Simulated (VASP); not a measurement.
# SnS2 (P-3m1) in VASP: single point with HSE06

Aim: the single point of SnS2 with HSE06.

Program: VASP 6.6.1. These are calculated values, not measurements. Logs are shortened: lines on timing, memory, paths and dates and some standing lists are left out, and cuts for length are marked.

## Step 1: The cell of the first run

The structure is trigonal, space group P-3m1 (No. 164). The conventional cell has a = 3.661 Å, b = 3.661 Å, c = 5.962 Å, α = 90.00°, β = 90.00°, γ = 120.00°. Within 3.4 Å of Sn (site symmetry -3m) lie 6 S at 2.57 Å. Within 3.4 Å of S (site symmetry 3m) lie 3 Sn at 2.57 Å.

## Step 2: Single point, HSE06

The input, POSCAR:

```
SnS2
1.0
    3.6607574670      0.0000000000      0.0000000000
   -1.8303787335      3.1703089635      0.0000000000
    0.0000000000      0.0000000000      5.9618049232
Sn S
1 2
Direct
    0.0000000000      0.0000000000      0.0000000000
    0.3333333333      0.6666666667      0.2455903389
    0.6666666667      0.3333333333      0.7544096611
```

The input, INCAR.step1:

```
SYSTEM = SnS2
  PREC = Accurate
  ENCUT = 400
  EDIFF = 1E-5
  ISMEAR = 0
  SIGMA = 0.01
  LREAL = .False.
  LASPH = .True.
  NELM = 120
  ALGO = Normal
  ISIF = 2
  LWAVE = .True.
  LCHARG = .False.
  GGA = PE
  NBANDS = 20
  GGA_COMPAT = .False.
  KPAR = 4
```

The input, INCAR.step2:

```
SYSTEM = SnS2
  PREC = Accurate
  ENCUT = 400
  EDIFF = 1E-6
  ISMEAR = 0
  SIGMA = 0.01
  LREAL = .False.
  LASPH = .True.
  NELM = 120
  ALGO = Normal
  ISIF = 2
  LWAVE = .False.
  LCHARG = .False.
  GGA = PE
  LHFCALC = .True.
  HFSCREEN = 0.2079
  PRECFOCK = Normal
  ISTART = 1
  NBANDS = 20
  GGA_COMPAT = .False.
  KPAR = 4
```

The input, KPOINTS:

```
regular mesh
0
Gamma
  6 6 4
  0 0 0
```

Potentials or basis: VASP PAW PBE potentials, release 64 (Sn_d, S).

Launch:

```bash
$ cat potpaw_PBE.64/Sn_d/POTCAR potpaw_PBE.64/S/POTCAR > POTCAR
$ cp INCAR.step1 INCAR
$ mpirun -np 4 vasp_std > vasp.out
$ cp INCAR.step2 INCAR
$ mpirun -np 4 vasp_std > vasp.out
```

OUTCAR:

```text
SYSTEM = SnS2
   PREC = Accurate
   ENCUT = 400
   EDIFF = 1E-6
   ISMEAR = 0
   LREAL = .False.
   LASPH = .True.
   NELM = 120
   ISIF = 2
   GGA = PE
   LHFCALC = .True.
   HFSCREEN = 0.2079
   PRECFOCK = Normal
   ISTART = 1

 ion  position               nearest neighbor table
   1  0.000  0.000  0.000-   2 2.57   3 2.57   2 2.57   3 2.57   3 2.57   2 2.57
   2  0.333  0.667  0.246-   1 2.57   1 2.57   1 2.57
   3  0.667  0.333  0.754-   1 2.57   1 2.57   1 2.57

  LATTYP: Found a hexagonal cell.
 ALAT       =     3.6607574670
 C/A-ratio  =     1.6285714028

  Lattice vectors:

 A1 = (   3.6607574670,   0.0000000000,   0.0000000000)
 A2 = (  -1.8303787335,   3.1703089635,   0.0000000000)
 A3 = (   0.0000000000,   0.0000000000,   5.9618049232)

Analysis of symmetry for initial positions (statically):
=====================================================================
 Subroutine PRICEL returns:
 Original cell was already a primitive cell.

 Routine SETGRP: Setting up the symmetry group for a
 hexagonal supercell.

 Subroutine GETGRP returns: Found 12 space group operations
 (whereof 12 operations were pure point group operations)
 out of a pool of 24 trial point group operations.

The static configuration has the point symmetry D_3d.

Analysis of symmetry for dynamics (positions and initial velocities):
=====================================================================
 Subroutine PRICEL returns:
 Original cell was already a primitive cell.

 Routine SETGRP: Setting up the symmetry group for a
 hexagonal supercell.

 Subroutine GETGRP returns: Found 12 space group operations
 (whereof 12 operations were pure point group operations)
 out of a pool of 24 trial point group operations.

The dynamic configuration has the point symmetry D_3d.

 Subroutine INISYM returns: Found 12 space group operations
 (whereof 12 operations are pure point group operations),
 and found     1 'primitive' translations

----------------------------------------------------------------------------------------

                                     Primitive cell

  volume of cell :      69.1911

[... 88 lines left out ...]
   NELM   =    120;   NELMIN=  2; NELMDL=  0     # of ELM steps
   EDIFF  = 0.1E-05   stopping-criterion for ELM
   LREAL  =      F    real-space projection
   EDIFFG = 0.1E-04   stopping-criterion for IOM
   NSW    =      0    number of steps for IOM
   IBRION =     -1    ionic relax: 0-MD 1-quasi-New 2-CG
   NFREE  =      0    steps in history (QN), initial steepest desc. (CG)
   ISIF   =      2    stress and relaxation
   ISYM   =      3    0-nonsym 1-usesym 2-fastsym
   POTIM  = 0.5000    time-step for ionic-motion
   TEBEG  =    0.0;   TEEND  =   0.0 temperature during run
   PSTRESS=    0.0 pullay stress
   NELECT =      26.0000    total number of electrons
   NUPDOWN=      -1.0000    fix difference up-down
   EMIN   =  10.00;   EMAX   =-10.00  energy-range for DOS
   EFERMI =   0.00;   METHOD = LEGACY
   ISMEAR =     0;   SIGMA  =   0.01  broadening in eV -4-tet -1-fermi 0-gaus
   EFERMI_NEDOS =   21; number of points for ismear=-14 and -15
   IALGO  =     38    algorithm
   IMIX   =      1    mixing-type and parameters
     AMIX     =   0.40;   BMIX     =  1.00
     AMIX_MAG =   1.60;   BMIX_MAG =  1.00
  volume/ion in A,a.u.               =      23.06       155.64
  Fermi-wavevector in a.u.,A,eV,Ry     =   1.181361  2.232448 18.988468  1.395613
  Thomas-Fermi vector in A             =   2.317636
   LORBIT       =      0    0 simple, 1 ext, 2 COOP (PROOUT), +10 PAW based schemes
   GGA     = PE    functional components
   LHFCALC =     T    Hartree Fock is set to
   PRECFOCK=normal    Normal, Fast or Accurate (Low or Medium for compatibility)
   ENCUT4O =  -1.0   cutoff for four orbital integrals eV
   NKREDX  =     1    reduce k-point grid by
   NKREDY  =     1    reduce k-point grid by
   NKREDZ  =     1    reduce k-point grid by
   AEXX    =    0.2500 exact exchange contribution
   HFSCREEN=    0.2079 screening length (either q_TF or 0.3 A-1)
   HFSCREENC=   0.2079 screening length for correlation (either q_TF or 0.3 A-1)
   ENCUTFOCK=  -1.0 apply spherical cutoff to Coloumb kernel
   IVDW    =     0    specifies the selected vdW correction
   LEPSILON=     F    determine dielectric tensor
   LRPA    =     F    only Hartree local field effects (RPA)
 non-spin polarized calculation
 Gauss-broadening in eV      SIGMA  =   0.01
  energy-cutoff  :      400.00
  volume of cell :       69.19
 maximum number of plane-waves:      1272
  NGX = 18; NGY = 18; NGZ = 30

 number of electron      26.0000001 magnetization

 Free energy of the ion-electron system (eV)
  ---------------------------------------------------
  ext. energy  EPLUGINS =         0.00000000
  ---------------------------------------------------
  free energy    TOTEN  =       -16.19005635 eV

  energy without entropy =      -16.19005635  energy(sigma->0) =      -16.19005635

 E-fermi :   3.8966     XC(G=0):  -7.8964

 val. band max:        3.7670452008   @ k =   0.0000   0.0000   0.0000
 cond. band min:       6.1631670310   @ k =   0.5000   0.0000   0.2500
 fundamental gap:      2.3961218302
 Fermi energy:         3.8966171493

 k-point     1 :       0.0000    0.0000    0.0000
  band No.  band energies     occupation
      1     -19.0279      2.00000
      2     -19.0279      2.00000
      3     -18.9666      2.00000
      4     -18.9407      2.00000
      5     -18.9407      2.00000
      6     -11.2526      2.00000
[... 541 lines left out ...]
     19      14.5622      0.00000
     20      14.6375      0.00000

------------------------ aborting loop because EDIFF is reached ----------------------------------------

  FORCE on cell =-STRESS in cart. coord.  units (eV):
  Direction    XX          YY          ZZ          XY          YZ          ZX
  --------------------------------------------------------------------------------------
  -------------------------------------------------------------------------------------
  Total       -0.1258606     -0.1258606     -0.0978812      0.0000000      0.0000000      0.0000000
  in kB       -2.9144064     -2.9144064     -2.2665208      0.0000000      0.0000000      0.0000000
  external PRESSURE =      -2.6984445 kB  Pullay stress =       0.0000000 kB

 VOLUME and BASIS-vectors are now :
 -----------------------------------------------------------------------------
  energy-cutoff  :      400.00
  volume of cell :       69.19
      direct lattice vectors                 reciprocal lattice vectors
     3.660757467  0.000000000  0.000000000     0.273167509  0.157713335  0.000000000
    -1.830378733  3.170308964  0.000000000     0.000000000  0.315426670  0.000000000
     0.000000000  0.000000000  5.961804923     0.000000000  0.000000000  0.167734438

 POSITION                                       TOTAL-FORCE (eV/Angst)
 -----------------------------------------------------------------------------------
      0.00000      0.00000      0.00000        -0.000000      0.000000      0.000000
     -0.00000      2.11354      1.46416         0.000000      0.000000     -0.272504
      1.83038      1.05677      4.49764        -0.000000      0.000000      0.272504
 -----------------------------------------------------------------------------------
    total drift:                               -0.000000      0.000000      0.000001

  FREE ENERGIE OF THE ION-ELECTRON SYSTEM (eV)
  ---------------------------------------------------
  free  energy   TOTEN  =       -16.1900563500 eV

  energy  without entropy=      -16.1900563500  energy(sigma->0) =      -16.19005635
```

OSZICAR.step1:

```text
N       E                     dE             d eps       ncg     rms          rms(c)
DAV:   1     0.188064823872E+03    0.18806E+03   -0.10787E+04   996   0.129E+03
DAV:   2     0.721590697177E+01   -0.18085E+03   -0.17406E+03  1056   0.358E+02
DAV:   3    -0.129804166312E+02   -0.20196E+02   -0.19937E+02  1188   0.107E+02
DAV:   4    -0.136553414610E+02   -0.67492E+00   -0.67400E+00  1168   0.214E+01
DAV:   5    -0.136764865510E+02   -0.21145E-01   -0.21143E-01  1388   0.370E+00    0.869E+00
DAV:   6    -0.131896006363E+02    0.48689E+00   -0.97830E-01  1440   0.106E+01    0.627E+00
DAV:   7    -0.131645142136E+02    0.25086E-01   -0.29536E-01  1204   0.338E+00    0.208E+00
DAV:   8    -0.131637579381E+02    0.75628E-03   -0.28178E-02  1316   0.165E+00    0.639E-01
DAV:   9    -0.131641837853E+02   -0.42585E-03   -0.27739E-03  1176   0.395E-01    0.166E-01
DAV:  10    -0.131641775804E+02    0.62049E-05   -0.34371E-04  1272   0.127E-01    0.730E-02
DAV:  11    -0.131642316257E+02   -0.54045E-04   -0.76447E-05  1108   0.517E-02    0.227E-02
DAV:  12    -0.131642315274E+02    0.98323E-07   -0.30082E-06   720   0.124E-02
   1 F= -.13164232E+02 E0= -.13164232E+02  d E =-.428012E-80
```

Run time: 24 min. Hardware: 4 MPI ranks of Intel Xeon Platinum 8259CL at 2.50GHz (Skylake/Cascade Lake), shared host; peak memory 0.27 GiB.

What came out:

```
Free energy            : -16.1901 eV
Pressure               : -0.3 GPa
Largest force          : 0.273 eV/Å
Band gap on the k mesh : 2.40 eV (least direct gap 2.76 eV)
```

Forces in eV/Å, atoms in the order of the input:
```
Sn   0.000  0.000  0.000
S    0.000  0.000 -0.273
S    0.000  0.000  0.273
```

Levels at points of the mesh, in eV from the valence-band top:
```tsv
k point	band 11	band 12	band 13	band 14	band 15	band 16
(0.00, 0.00, 0.00)	-0.26	-0.26	0.00	2.96	4.67	6.59
(0.50, 0.00, 0.00)	-2.65	-0.92	-0.21	2.59	5.59	7.08
(0.00, 0.00, 0.50)	-0.68	-0.14	-0.14	4.08	4.74	6.34
(0.50, 0.00, 0.50)	-1.91	-0.68	-0.53	2.42	5.80	6.77
```

Caveat: the PAW data sets were made with another functional, which shifts forces and pressure a little; spin-orbit coupling is left out, which moves the levels of the heavy elements; this functional lacks dispersion, which binds layers or chains, so the pressure and a relaxed spacing across them are unreliable. A k mesh can miss the band edges.
